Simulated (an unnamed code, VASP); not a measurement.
Two plane-wave programs on Ga

```
CELL_PARAMETERS angstrom
2.77842 0.00000 0.00000
0.00000 3.28161 0.00000
-1.34343 0.00000 3.99027
ATOMIC_POSITIONS crystal
Ga 0.13460 0.75000 0.77017
Ga 0.86540 0.25000 0.22983
```

Alike in both runs: task single point; functional PBE0; k mesh 6 × 4 × 4; occupations fermi-dirac, width 0.05 eV; no spin polarisation.

```csv
,VASP,unnamed code
version,VASP 6.6.1,unnamed code
potentials or method,"VASP PAW PBE potentials, release 64 (Ga_d)",unnamed-code PAW
plane-wave cutoff (eV),520,420
valence electrons in the cell,26,26
```

VASP gave:

| Item | Value |
| --- | --- |
| gap on the k mesh at the Fermi level (eV) | none |
| pressure (GPa) | -0.4 |
| traceless stress, the component that is largest in VASP (GPa) | 0.74 |
| rms of the force components (eV/Å) | 0.104 |

Q: Estimate the unnamed code's values.

A: gap on the k mesh at the Fermi level (eV): none; pressure (GPa): -0.5; traceless stress, the component that is largest in VASP (GPa): 0.74; rms of the force components (eV/Å): 0.105.

Atom by atom the forces differ by 0.001 eV/Å (rms over components). A gap of «none» marks a metal or a gap that the smearing closes.

The k mesh is coarse, so the values compare programs but aren't converged.

Run times:

|  | VASP | unnamed code |
| --- | --- | --- |
| wall time | not given | 57 s |
| run on | 1 core | 2 threads |
| processor | virtual AMD Turin | Intel Xeon at 2.5 GHz (Skylake/Cascade Lake) |
| launch command | `mpirun -np 1 vasp_std > vasp.out` | `dft run input.yaml --threads 2 --pin off --max-ram 5632MiB --backend cpu --events-out ev --progress --plain --runs-dir out` |

Each time is that of a single run on a host shared with other jobs, which can slow it. A run may also have computed things that aren't shown. The unnamed code was a development build.
